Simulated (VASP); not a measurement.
# Si2W (I4/mmm) in VASP: notebook, part 2 of 2

VASP 6.6.1. Earlier steps stand in the parts before.

### Step 3. Single point, PBEsol (biaxial strain in the a-b plane: -3.0 %, then relaxed in part)

The input, INCAR:

```
SYSTEM = Si2W
  ALGO = Fast
  EDIFF = 1E-7
  ENCUT = 520
  GGA = PS
  ISIF = 2
  ISMEAR = 0
  LASPH = .True.
  LCHARG = .False.
  LREAL = .False.
  LWAVE = .False.
  NBANDS = 31
  NELM = 100
  PREC = Accurate
  SIGMA = 0.1
```

The input, KPOINTS:

```
k-points
0
Gamma
  12 12 6
  0 0 0
```

The input, POSCAR:

```
Si2W
1.0
    3.1064245753      0.0000000000      0.0000000000
    0.0000000000      3.1064245753      0.0000000000
    0.0000000000      0.0000000000      7.9151558460
Si W
4 2
Direct
    0.0000000000      0.0000000000      0.3337786396
    0.5000000000      0.5000000000      0.1662213604
    0.5000000000      0.5000000000      0.8337786396
    0.0000000000      0.0000000000      0.6662213604
    0.0000000000      0.0000000000      0.0000000000
    0.5000000000      0.5000000000      0.5000000000
```

Potentials or basis: VASP PAW PBE potentials, release 64 (Si, W_sv).

Run with:

```
$ cat potpaw_PBE.64/Si/POTCAR potpaw_PBE.64/W_sv/POTCAR > POTCAR
$ mpirun -np 1 vasp_std > vasp.out
```

Run time: 5.6 min. Hardware: 1 thread of Oxide Virtual Turin-like, shared host; peak memory 0.3 GiB.

It converged, with:

```yaml
Free_energy: -53.0128 eV
Pressure: 12.4 GPa
Largest_force: 0.011 eV/Å
Band_gap_on_the_k_mesh: zero (bands 22 and 23 overlap by 1.30 eV)
```

Forces on the atoms (eV/Å):
```
Si   0.000  0.000 -0.011
Si   0.000  0.000  0.011
Si   0.000  0.000 -0.011
Si   0.000  0.000  0.011
W    0.000  0.000  0.000
W    0.000  0.000  0.000
```

Stress tensor (GPa, compression positive):
```
18.34  0.00  0.00
 0.00 18.34  0.00
 0.00  0.00  0.37
```

Levels at points of the mesh, in eV from the Fermi level:
| k point | band 19 | band 20 | band 21 | band 22 | band 23 | band 24 | band 25 | band 26 |
| --- | --- | --- | --- | --- | --- | --- | --- | --- |
| (0.00, 0.00, 0.00) | -0.68 | -0.68 | -0.64 | -0.64 | 0.86 | 1.02 | 2.59 | 3.27 |
| (0.50, 0.00, 0.00) | -2.76 | -2.76 | -0.68 | -0.68 | 1.85 | 1.85 | 3.36 | 3.36 |
| (0.50, 0.50, 0.00) | -3.90 | -3.90 | -1.76 | -1.76 | 2.47 | 2.47 | 3.37 | 3.37 |
| (0.00, 0.00, 0.50) | -2.32 | -2.32 | 0.94 | 0.94 | 1.72 | 1.72 | 1.72 | 1.72 |
| (0.50, 0.00, 0.50) | -2.80 | -2.80 | -0.48 | -0.48 | 3.04 | 3.04 | 3.10 | 3.10 |
| (0.50, 0.50, 0.50) | -2.74 | -2.74 | -2.74 | -2.74 | -0.14 | -0.14 | 3.40 | 3.40 |

Caveat: the cell differs from its parent crystal (biaxial strain in the a-b plane: -3.0 %, then relaxed in part); the stress differs along the axes, from 0 to 18 GPa; the PAW data sets were made with another functional, which shifts forces and pressure a little; spin-orbit coupling is left out, which moves the levels of the heavy elements.

### Step 4. Single point, PBEsol (biaxial strain in the a-b plane: -3.0 %)

The input, INCAR:

```
SYSTEM = Si2W
PREC     = Accurate       ! precision mode
ENCUT    = 520            ! plane-wave cutoff, eV
EDIFF    = 1E-7           ! SCF threshold, eV
ISMEAR   = 0              ! smearing method
SIGMA    = 0.1            ! smearing width, eV
LREAL    = .False.        ! projectors in reciprocal space
LASPH    = .True.         ! aspherical terms in the spheres
NELM     = 100            ! most SCF steps
ALGO     = Fast           ! electronic algorithm
ISIF     = 2              ! what is computed and relaxed
LWAVE    = .False.        ! write WAVECAR
LCHARG   = .False.        ! write CHGCAR
GGA      = PS             ! functional
NBANDS   = 31             ! bands
```

The input, KPOINTS:

```
regular mesh
0
Gamma
  12 12 6
  0 0 0
```

The input, POSCAR:

```
Si2W
1.0
    3.1064245753      0.0000000000      0.0000000000
    0.0000000000      3.1064245753      0.0000000000
    0.0000000000      0.0000000000      7.9564157140
Si W
4 2
Direct
    0.0000000000      0.0000000000      0.3341041101
    0.5000000000      0.5000000000      0.1658958899
    0.5000000000      0.5000000000      0.8341041101
    0.0000000000      0.0000000000      0.6658958899
    0.0000000000      0.0000000000      0.0000000000
    0.5000000000      0.5000000000      0.5000000000
```

Run with:

```
$ cat potpaw_PBE.64/Si/POTCAR potpaw_PBE.64/W_sv/POTCAR > POTCAR
$ mpirun -np 1 vasp_std > vasp.out
```

It took 5.9 min on 1 thread of Oxide Virtual Turin-like, shared host; peak memory 0.3 GiB.

The run converged. Its results:

```yaml
Free_energy: -53.0100 eV
Pressure: 10.9 GPa
Largest_force: 0.043 eV/Å
Band_gap_on_the_k_mesh: zero (bands 22 and 23 overlap by 1.31 eV)
```

Forces on the atoms (eV/Å):
```
Si   0.000  0.000 -0.043
Si   0.000  0.000  0.043
Si   0.000  0.000 -0.043
Si   0.000  0.000  0.043
W    0.000  0.000  0.000
W    0.000  0.000  0.000
```

Stress tensor (GPa, compression positive):
```
17.62  0.00  0.00
 0.00 17.62  0.00
 0.00  0.00 -2.41
```

Levels at points of the mesh, in eV from the Fermi level:
| k point | band 20 | band 21 | band 22 | band 23 | band 24 | band 25 |
| --- | --- | --- | --- | --- | --- | --- |
| (0.00, 0.00, 0.00) | -0.69 | -0.60 | -0.60 | 0.88 | 1.03 | 2.62 |
| (0.50, 0.00, 0.00) | -2.73 | -0.65 | -0.65 | 1.83 | 1.83 | 3.36 |
| (0.50, 0.50, 0.00) | -3.92 | -1.77 | -1.77 | 2.41 | 2.41 | 3.32 |
| (0.00, 0.00, 0.50) | -2.28 | 0.95 | 0.95 | 1.72 | 1.72 | 1.72 |
| (0.50, 0.00, 0.50) | -2.77 | -0.45 | -0.45 | 3.08 | 3.08 | 3.09 |
| (0.50, 0.50, 0.50) | -2.75 | -2.75 | -2.75 | -0.19 | -0.19 | 3.40 |

Caveat: the cell differs from its parent crystal (biaxial strain in the a-b plane: -3.0 %); the stress differs along the axes, from -2 to 18 GPa; the PAW data sets were made with another functional, which shifts forces and pressure a little; spin-orbit coupling is left out, which moves the levels of the heavy elements.

### Step 5. Single point, PBEsol (biaxial strain in the a-b plane: -1.5 %, then relaxed in part)

The input, INCAR:

```
SYSTEM = Si2W
PREC     = Accurate       ! precision mode
ENCUT    = 520            ! plane-wave cutoff, eV
EDIFF    = 1E-6           ! SCF threshold, eV
ISMEAR   = 0              ! smearing method
SIGMA    = 0.1            ! smearing width, eV
LREAL    = .FALSE.        ! projectors in reciprocal space
LASPH    = .TRUE.         ! aspherical terms in the spheres
NELM     = 80             ! most SCF steps
ALGO     = Fast           ! electronic algorithm
ISIF     = 2              ! what is computed and relaxed
LWAVE    = .FALSE.        ! write WAVECAR
LCHARG   = .FALSE.        ! write CHGCAR
GGA      = PS             ! functional
NBANDS   = 31             ! bands
```

The input, KPOINTS:

```
Automatic mesh
0
G
  12 12 6
  0 0 0
```

Changes to POSCAR since step 4:

```diff
@@ -2,5 +2,5 @@
 1.0
-    3.1064245753      0.0000000000      0.0000000000
-    0.0000000000      3.1064245753      0.0000000000
-    0.0000000000      0.0000000000      7.9564157140
+    3.1544620687      0.0000000000      0.0000000000
+    0.0000000000      3.1544620687      0.0000000000
+    0.0000000000      0.0000000000      7.8628335443
 Si W
```

Run with:

```
$ cat potpaw_PBE.64/Si/POTCAR potpaw_PBE.64/W_sv/POTCAR > POTCAR
$ mpirun -np 1 vasp_std > vasp.out
```

Wall time 6.5 min (1 thread of Oxide Virtual Turin-like, shared host); peak memory 0.3 GiB.

Results (log left out):

```
Free energy            : -53.2119 eV
Pressure               : 6.0 GPa
Largest force          : 0.007 eV/Å
Band gap on the k mesh : zero (bands 22 and 23 overlap by 1.19 eV)
```

Forces in eV/Å, atoms in the order of the input:
```
Si   0.000  0.000 -0.007
Si   0.000  0.000  0.007
Si   0.000  0.000 -0.007
Si   0.000  0.000  0.007
W    0.000  0.000  0.000
W    0.000  0.000  0.000
```

Stress tensor (GPa, compression positive):
```
8.83 0.00 0.00
0.00 8.83 0.00
0.00 0.00 0.34
```

Levels at points of the mesh, in eV from the Fermi level:
```csv
k point,band 18,band 19,band 20,band 21,band 22,band 23,band 24,band 25,band 26,band 27
"(0.00, 0.00, 0.00)",-2.78,-0.78,-0.78,-0.64,-0.64,0.69,0.86,2.68,2.99,3.29
"(0.50, 0.00, 0.00)",-3.05,-2.81,-2.81,-0.74,-0.74,1.96,1.96,3.10,3.10,3.72
"(0.50, 0.50, 0.00)",-5.22,-3.64,-3.64,-1.80,-1.80,2.61,2.61,3.14,3.24,3.24
"(0.00, 0.00, 0.50)",-2.35,-2.35,-2.35,0.77,0.77,1.61,1.61,1.61,1.61,1.68
"(0.50, 0.00, 0.50)",-3.05,-2.85,-2.85,-0.51,-0.51,2.87,2.87,2.88,2.88,3.72
"(0.50, 0.50, 0.50)",-3.21,-2.63,-2.63,-2.63,-2.63,-0.07,-0.07,3.14,3.17,3.91
```

Caveat: the cell differs from its parent crystal (biaxial strain in the a-b plane: -1.5 %, then relaxed in part); the stress differs along the axes, from 0 to 9 GPa; the PAW data sets were made with another functional, which shifts forces and pressure a little; spin-orbit coupling is left out, which moves the levels of the heavy elements.

### Step 6. Single point, PBEsol (biaxial strain in the a-b plane: -1.5 %)

The input, INCAR:

```
SYSTEM = Si2W
PREC = Accurate
ENCUT = 520
EDIFF = 1E-7
ISMEAR = 0
SIGMA = 0.1
LREAL = .FALSE.
LASPH = .TRUE.
NELM = 80
ALGO = Fast
ISIF = 2
LWAVE = .FALSE.
LCHARG = .FALSE.
GGA = PS
NBANDS = 31
```

The input, KPOINTS:

```
regular mesh
0
G
  12 12 6
  0 0 0
```

The input, POSCAR:

```
Si2W
1.0
    3.1544620687      0.0000000000      0.0000000000
    0.0000000000      3.1544620687      0.0000000000
    0.0000000000      0.0000000000      7.8860741213
Si W
4 2
Direct
    0.0000000000      0.0000000000      0.3344989451
    0.5000000000      0.5000000000      0.1655010549
    0.5000000000      0.5000000000      0.8344989451
    0.0000000000      0.0000000000      0.6655010549
    0.0000000000      0.0000000000      0.0000000000
    0.5000000000      0.5000000000      0.5000000000
```

Potentials or basis: VASP PAW PBE potentials, release 64 (Si, W_sv).

Run with:

```
$ cat potpaw_PBE.64/Si/POTCAR potpaw_PBE.64/W_sv/POTCAR > POTCAR
$ mpirun -np 1 vasp_std > vasp.out
```

Run time: 7 min. Hardware: 1 thread of Oxide Virtual Turin-like, shared host; peak memory 0.3 GiB.

It converged, with:

```yaml
Free_energy: -53.2109 eV
Pressure: 5.3 GPa
Largest_force: 0.061 eV/Å
Band_gap_on_the_k_mesh: zero (bands 22 and 23 overlap by 1.18 eV)
```

Forces in eV/Å, atoms in the order of the input:
```
Si   0.000  0.000 -0.061
Si   0.000  0.000  0.061
Si   0.000  0.000 -0.061
Si   0.000  0.000  0.061
W    0.000  0.000  0.000
W    0.000  0.000  0.000
```

Stress tensor (GPa, compression positive):
```
 8.53  0.00  0.00
 0.00  8.53  0.00
 0.00  0.00 -1.22
```

Levels at points of the mesh, in eV from the Fermi level:
| k point | band 18 | band 19 | band 20 | band 21 | band 22 | band 23 | band 24 | band 25 | band 26 | band 27 |
| --- | --- | --- | --- | --- | --- | --- | --- | --- | --- | --- |
| (0.00, 0.00, 0.00) | -2.75 | -0.75 | -0.75 | -0.65 | -0.65 | 0.69 | 0.86 | 2.71 | 3.00 | 3.27 |
| (0.50, 0.00, 0.00) | -3.07 | -2.80 | -2.80 | -0.72 | -0.72 | 1.95 | 1.95 | 3.10 | 3.10 | 3.70 |
| (0.50, 0.50, 0.00) | -5.20 | -3.66 | -3.66 | -1.82 | -1.82 | 2.58 | 2.58 | 3.14 | 3.22 | 3.23 |
| (0.00, 0.00, 0.50) | -2.33 | -2.33 | -2.33 | 0.77 | 0.77 | 1.60 | 1.60 | 1.60 | 1.60 | 1.67 |
| (0.50, 0.00, 0.50) | -3.05 | -2.85 | -2.85 | -0.50 | -0.50 | 2.87 | 2.87 | 2.90 | 2.90 | 3.66 |
| (0.50, 0.50, 0.50) | -3.21 | -2.65 | -2.65 | -2.65 | -2.65 | -0.09 | -0.09 | 3.14 | 3.14 | 3.88 |

Caveat: the cell differs from its parent crystal (biaxial strain in the a-b plane: -1.5 %); the stress differs along the axes, from -1 to 9 GPa; the PAW data sets were made with another functional, which shifts forces and pressure a little; spin-orbit coupling is left out, which moves the levels of the heavy elements.

### Step 7. Summary

| cell | further INCAR settings | gap on the mesh (eV) | pressure (GPa) | largest force (eV/Å) |
| --- | --- | --- | --- | --- |
| a = 3.058, b = 3.058, c = 8.027 Å, 6 atoms, atomic positions A | ALGO = Fast; EDIFF = 1e-06; NBANDS = 31 | none | 17.5 | 0.07 |
| a = 3.106, b = 3.106, c = 7.915 Å, 6 atoms, atomic positions A | ALGO = Fast; EDIFF = 1e-07; NBANDS = 31 | none | 12.4 | 0.01 |
| a = 3.106, b = 3.106, c = 7.956 Å, 6 atoms, atomic positions B | ALGO = Fast; EDIFF = 1e-07; NBANDS = 31 | none | 10.9 | 0.04 |
| a = 3.154, b = 3.154, c = 7.863 Å, 6 atoms, atomic positions B | ALGO = Fast; EDIFF = 1e-06; NBANDS = 31 | none | 6.0 | 0.01 |
| a = 3.154, b = 3.154, c = 7.886 Å, 6 atoms, atomic positions C | ALGO = Fast; EDIFF = 1e-07; NBANDS = 31 | none | 5.3 | 0.06 |

Alike in all rows: task single point; level PBEsol; potentials or basis VASP PAW PBE potentials, release 64 (Si, W_sv); no spin polarisation; k mesh 12 × 12 × 6; cutoff (eV) 520; smearing gaussian 0.1 eV.

Caveats: the PAW data sets were made with another functional, which shifts forces and pressure a little; spin-orbit coupling is left out, which moves the levels of the heavy elements; the stress differs along the axes, from -3 to 28 GPa (at least some runs); the stress differs along the axes, from 0 to 18 GPa (at least some runs); the stress differs along the axes, from -2 to 18 GPa (at least some runs); the stress differs along the axes, from 0 to 9 GPa (at least some runs); the stress differs along the axes, from -1 to 9 GPa (at least some runs).

Absolute energies hang on the potentials; compare differences alone.
